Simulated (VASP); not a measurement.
# AuC18 in VASP: relaxation of the atoms with PBE

Aim: the relaxation of the atoms of AuC18 with PBE.

Everything below comes from runs of VASP 6.6.1. Logs are shortened: lines on timing, memory, paths and dates and some standing lists are left out, and cuts for length are marked.

## 1. The cell of the first run

The cell holds a slab with vacuum, 19 atoms: a = 7.398 Å, b = 7.398 Å, c = 11.000 Å, α = 90.00°, β = 90.00°, γ = 120.00°.

## 2. Relaxation of the atoms, PBE, collinear spin

Input file INCAR:

```
SYSTEM = AuC18
  PREC = Accurate
  ENCUT = 520
  EDIFF = 1E-7
  ISMEAR = -1
  SIGMA = 0.02
  LREAL = Auto
  LASPH = .TRUE.
  NELM = 150
  ALGO = Normal
  ISIF = 2
  LWAVE = .FALSE.
  LCHARG = .FALSE.
  ISPIN = 2
  MAGMOM = 0 0 0 0 0 0 0 0 0 0 0 0 0 0 0 0 0 0 1
  LORBIT = 11
  LMAXMIX = 4
  GGA = PE
  IBRION = 2
  NSW = 80
  EDIFFG = -0.03
```

Input file KPOINTS:

```
Automatic mesh
0
G
  2 2 1
  0 0 0
```

Input file POSCAR:

```
AuC18
1.0
    7.3980000000      0.0000000000      0.0000000000
   -3.6990000000      6.4068560000      0.0000000000
    0.0000000000      0.0000000000     11.0000000000
C Au
18 1
Direct
    0.0000000000      0.0000000000      0.0909091000
    0.2222222000      0.1111111000      0.0909091000
    0.0000000000      0.3333333000      0.0909091000
    0.2222222000      0.4444444000      0.0909091000
    0.0000000000      0.6666667000      0.0909091000
    0.2222222000      0.7777778000      0.0909091000
    0.3333333000      0.0000000000      0.0909091000
    0.5555556000      0.1111111000      0.0909091000
    0.3333333000      0.3333333000      0.0909091000
    0.5555556000      0.4444444000      0.0909091000
    0.3333333000      0.6666667000      0.0909091000
    0.5555556000      0.7777778000      0.0909091000
    0.6666667000      0.0000000000      0.0909091000
    0.8888889000      0.1111111000      0.0909091000
    0.6666667000      0.3333333000      0.0909091000
    0.8888889000      0.4444444000      0.0909091000
    0.6666667000      0.6666667000      0.0909091000
    0.8888889000      0.7777778000      0.0909091000
    0.6191590000      0.1335933000      0.2836364000
```

Potentials or basis: VASP PAW PBE potentials, release 64 (C, Au).

Started as:

```console
cat potpaw_PBE.64/C/POTCAR potpaw_PBE.64/Au/POTCAR > POTCAR
mpirun -np 4 vasp_std > vasp.out
```

OUTCAR:

```text
SYSTEM = AuC18
   PREC = Accurate
   ENCUT = 520
   EDIFF = 1E-7
   ISMEAR = -1
   LREAL = Auto
   LASPH = .TRUE.
   NELM = 150
   ISIF = 2
   ISPIN = 2
   LORBIT = 11
   GGA = PE
   IBRION = 2
   NSW = 80
   EDIFFG = -0.03

 ion  position               nearest neighbor table
   1  0.000  0.000  0.091-   2 1.42  14 1.42  18 1.42
   2  0.222  0.111  0.091-   1 1.42   7 1.42   9 1.42
   3  0.000  0.333  0.091-   4 1.42  16 1.42  14 1.42
   4  0.222  0.444  0.091-   3 1.42   9 1.42  11 1.42
   5  0.000  0.667  0.091-   6 1.42  18 1.42  16 1.42
   6  0.222  0.778  0.091-   5 1.42  11 1.42   7 1.42
   7  0.333  0.000  0.091-   2 1.42   6 1.42   8 1.42  19 2.80
   8  0.556  0.111  0.091-  13 1.42  15 1.42   7 1.42  19 2.16
   9  0.333  0.333  0.091-   4 1.42   2 1.42  10 1.42
  10  0.556  0.444  0.091-  15 1.42   9 1.42  17 1.42
  11  0.333  0.667  0.091-   6 1.42  12 1.42   4 1.42
  12  0.556  0.778  0.091-  17 1.42  13 1.42  11 1.42
  13  0.667  0.000  0.091-  14 1.42   8 1.42  12 1.42  19 2.44
  14  0.889  0.111  0.091-  13 1.42   1 1.42   3 1.42
  15  0.667  0.333  0.091-  16 1.42  10 1.42   8 1.42  19 2.51
  16  0.889  0.444  0.091-  15 1.42   3 1.42   5 1.42
  17  0.667  0.667  0.091-  18 1.42  12 1.42  10 1.42
  18  0.889  0.778  0.091-  17 1.42   5 1.42   1 1.42
  19  0.619  0.134  0.284-   8 2.16  13 2.44  15 2.51   7 2.80

  LATTYP: Found a hexagonal cell.
 ALAT       =     7.3980000000
 C/A-ratio  =     1.4868883482

  Lattice vectors:

 A1 = (   7.3980000000,   0.0000000000,   0.0000000000)
 A2 = (  -3.6990000000,   6.4068560000,   0.0000000000)
 A3 = (   0.0000000000,   0.0000000000,  11.0000000000)

Analysis of symmetry for initial positions (statically):
=====================================================================
 Subroutine PRICEL returns:
 Original cell was already a primitive cell.

 Routine SETGRP: Setting up the symmetry group for a
 hexagonal supercell.

 Subroutine GETGRP returns: Found  1 space group operations
 (whereof  1 operations were pure point group operations)
 out of a pool of 24 trial point group operations.

The static configuration has the point symmetry C_1 .

Analysis of symmetry for dynamics (positions and initial velocities):
=====================================================================
 Subroutine PRICEL returns:
 Original cell was already a primitive cell.

 Routine SETGRP: Setting up the symmetry group for a
 hexagonal supercell.
[... 241 lines left out ...]
  -------------------------------------------------------------------------------------
  Total        4.7631745      3.8921750      1.8139796      0.8668166     -0.2202970     -0.3375068
  in kB       14.6371022     11.9605450      5.5743085      2.6637033     -0.6769665     -1.0371490
  external PRESSURE =      10.7239852 kB  Pullay stress =       0.0000000 kB
[... 40 lines left out ...]
--------------------------------------- Ionic step        3  -------------------------------------------

 number of electron      83.0000003 magnetization       0.5505780

------------------------ aborting loop EDIFF was not reached (unconverged)  ----------------------------

  FORCE on cell =-STRESS in cart. coord.  units (eV):
  Direction    XX          YY          ZZ          XY          YZ          ZX
  --------------------------------------------------------------------------------------
  -------------------------------------------------------------------------------------
  Total        4.6178871      3.2570997      2.6964069      1.6819124     -0.1984099     -0.2844618
  in kB       14.1906379     10.0089764      8.2859831      5.1684699     -0.6097080     -0.8741431
  external PRESSURE =      10.8285325 kB  Pullay stress =       0.0000000 kB
[... 34 lines left out ...]
  FREE ENERGIE OF THE ION-ELECTRON SYSTEM (eV)
  ---------------------------------------------------
  free  energy   TOTEN  =      -165.7226236845 eV

  energy  without entropy=     -165.7171307173  energy(sigma->0) =     -165.71987720

[... ionic steps 4 to 47 ...]

--------------------------------------- Ionic step       48  -------------------------------------------

 number of electron      83.0000001 magnetization       0.9973941

------------------------ aborting loop because EDIFF is reached ----------------------------------------
[... 101 lines left out ...]
--------------------------------------- Ionic step       50  -------------------------------------------

 number of electron      83.0000001 magnetization       0.9972795

 Free energy of the ion-electron system (eV)
  ---------------------------------------------------
  ext. energy  EPLUGINS =         0.00000000
  ---------------------------------------------------
  free energy    TOTEN  =      -166.06366867 eV

  energy without entropy =     -166.06294174  energy(sigma->0) =     -166.06330520

 E-fermi :  -1.3532     XC(G=0):  -4.6513

 val. band max:       -1.4586259335   @ k =   0.0000   0.0000   0.0000
 cond. band min:      -1.2418004631   @ k =   0.5000   0.5000   0.0000
 fundamental gap:      0.2168254704
 Fermi energy:        -1.3531588123

 spin component 1

 k-point     1 :       0.0000    0.0000    0.0000
  band No.  band energies     occupation
      1     -20.9198      1.00000
      2     -18.4450      1.00000
      3     -18.3487      1.00000
      4     -18.3444      1.00000
      5     -18.2969      1.00000
      6     -18.2845      1.00000
[... 209 lines left out ...]
     51       3.6851      0.00000
     52       3.7639      0.00000
 Fermi energy:        -1.3531588123

 spin component 2

 k-point     1 :       0.0000    0.0000    0.0000
  band No.  band energies     occupation
      1     -20.8940      1.00000
      2     -18.3895      1.00000
      3     -18.3286      1.00000
      4     -18.3248      1.00000
      5     -18.2754      1.00000
      6     -18.2732      1.00000
[... 255 lines left out ...]
  FREE ENERGIE OF THE ION-ELECTRON SYSTEM (eV)
  ---------------------------------------------------
  free  energy   TOTEN  =      -166.0636686658 eV

  energy  without entropy=     -166.0629417363  energy(sigma->0) =     -166.06330520

 reached required accuracy - stopping structural energy minimisation

 total charge

# of ion       s       p       d       tot
------------------------------------------
    1        0.863   1.789   0.000   2.653
    2        0.863   1.790   0.000   2.652
    3        0.862   1.784   0.000   2.646
    4        0.863   1.785   0.000   2.648
    5        0.863   1.790   0.000   2.653
    6        0.863   1.790   0.000   2.653
[... 11 lines left out ...]
   18        0.863   1.788   0.000   2.652
   19        0.612   0.058   8.889   9.559
--------------------------------------------------
tot         16.132  32.165   8.889  57.186

 magnetization (x)

# of ion       s       p       d       tot
------------------------------------------
    1        0.004   0.051   0.000   0.055
    2       -0.004  -0.051   0.000  -0.055
    3        0.004   0.059   0.000   0.064
    4       -0.003  -0.028   0.000  -0.031
    5        0.004   0.051   0.000   0.055
    6       -0.004  -0.051   0.000  -0.055
[... 11 lines left out ...]
   18       -0.003  -0.028   0.000  -0.031
   19        0.275   0.010   0.028   0.312
--------------------------------------------------
tot          0.286   0.179   0.028   0.493
```

Run time: 90 min. Hardware: 4 MPI ranks of Intel Xeon Platinum 8488C (Sapphire Rapids), shared host; peak memory 0.34 GiB.

What came out:

```
Free energy                                           : -166.0637 eV
Energy gained by relaxing                             : 25.4 meV/atom
Ionic steps                                           : 50
Largest force after relaxing                          : 0.028 eV/Å
Band gap on the k mesh                                : 0.22 eV (least direct gap 0.26 eV)
Net moment                                            : 1.00 μB per cell
Site moments                                          : C +0.06, -0.06, -0.03, +0.08, -0.01 (each value once); Au +0.31 μB
Valence electrons inside the program's atomic spheres : C 2.65, 2.64, 2.60 (each value once); Au 9.56
```

Forces on the atoms (eV/Å):
```
C    0.011 -0.001  0.002
C    0.020  0.004 -0.006
C   -0.013  0.000  0.005
C   -0.009  0.000 -0.007
C    0.011 -0.002 -0.009
C    0.009  0.012 -0.004
C    0.010  0.009  0.014
C   -0.005 -0.005 -0.008
C    0.007 -0.008 -0.012
C   -0.004 -0.007  0.006
C   -0.001  0.005 -0.002
C   -0.006 -0.001  0.012
C    0.009  0.011 -0.019
C   -0.020  0.004  0.015
C    0.024  0.007 -0.011
C   -0.007 -0.022  0.005
C   -0.019 -0.017  0.010
C   -0.009  0.008  0.004
Au  -0.010  0.004  0.003
```

The path:
```tsv
step	energy change (eV)	largest force (eV/Å)	pressure (GPa)
1	0.0000	2.0417	1.25
3	-0.1407	1.3117	1.08
5	-0.2442	1.0965	0.90
7	-0.3587	0.7372	0.57
9	-0.3901	0.4580	0.53
11	-0.4051	0.3757	0.51
13	-0.4258	0.3521	0.49
15	-0.4368	0.3642	0.47
17	-0.4503	0.2922	0.44
19	-0.4556	0.1739	0.41
21	-0.4591	0.1470	0.39
23	-0.4620	0.1572	0.38
25	-0.4641	0.1399	0.37
27	-0.4659	0.1327	0.36
29	-0.4685	0.1375	0.37
31	-0.4725	0.1091	0.38
33	-0.4730	0.2020	0.38
35	-0.4766	0.1285	0.39
37	-0.4772	0.1309	0.40
39	-0.4787	0.0876	0.41
41	-0.4798	0.0548	0.41
43	-0.4802	0.0531	0.41
45	-0.4808	0.0682	0.42
47	-0.4815	0.0371	0.42
49	-0.4817	0.0303	0.42
50	-0.4817	0.0278	0.42
```

Final structure:
```
CELL_PARAMETERS angstrom
7.39800 0.00000 0.00000
-3.69900 6.40686 0.00000
0.00000 0.00000 11.00000
ATOMIC_POSITIONS crystal
C 0.00306 0.00101 0.08547
C 0.22504 0.11221 0.08765
C 0.00329 0.33460 0.08757
C 0.22547 0.44571 0.08710
C 0.00307 0.66796 0.08572
C 0.22506 0.77875 0.08761
C 0.33428 0.00010 0.09265
C 0.55873 0.11232 0.10571
C 0.33652 0.33462 0.08781
C 0.55897 0.44610 0.08764
C 0.33654 0.66788 0.08766
C 0.55899 0.77884 0.08742
C 0.67096 0.00008 0.09269
C 0.89237 0.11216 0.08737
C 0.67089 0.33679 0.09289
C 0.89235 0.44609 0.08769
C 0.67018 0.66810 0.08545
C 0.89212 0.77899 0.08579
Au 0.56129 0.11128 0.31808
```

Levels at points of the mesh, in eV from the valence-band top:
Spin up:
```csv
k point,band 38,band 39,band 40,band 41,band 42,band 43,band 44,band 45,band 46,band 47
"(0.00, 0.00, 0.00)",-2.16,-2.16,-0.70,-0.01,-0.01,0.26,0.48,3.80,4.19,4.48
"(0.50, 0.00, 0.00)",-2.20,-2.00,-1.97,-1.86,-0.31,1.75,2.42,2.58,2.59,2.65
"(0.00, 0.50, 0.00)",-2.20,-2.00,-1.98,-1.85,-0.31,1.74,2.42,2.58,2.59,2.64
"(0.50, 0.50, 0.00)",-2.21,-2.00,-1.98,-1.85,-0.31,1.75,2.42,2.58,2.59,2.64
```
Spin down:
```csv
k point,band 38,band 39,band 40,band 41,band 42,band 43,band 44,band 45
"(0.00, 0.00, 0.00)",-2.02,-2.02,-0.48,0.00,0.32,0.32,0.69,3.91
"(0.50, 0.00, 0.00)",-2.05,-1.85,-1.84,-1.67,0.22,1.84,2.58,2.64
"(0.00, 0.50, 0.00)",-2.05,-1.85,-1.84,-1.67,0.22,1.84,2.58,2.64
"(0.50, 0.50, 0.00)",-2.05,-1.85,-1.84,-1.67,0.22,1.84,2.58,2.64
```

Caveat: the k points lie up to 0.49 Å⁻¹ apart; there is no dipole correction, which matters where the two faces differ; spin-orbit coupling is left out, which moves the levels of the heavy elements.
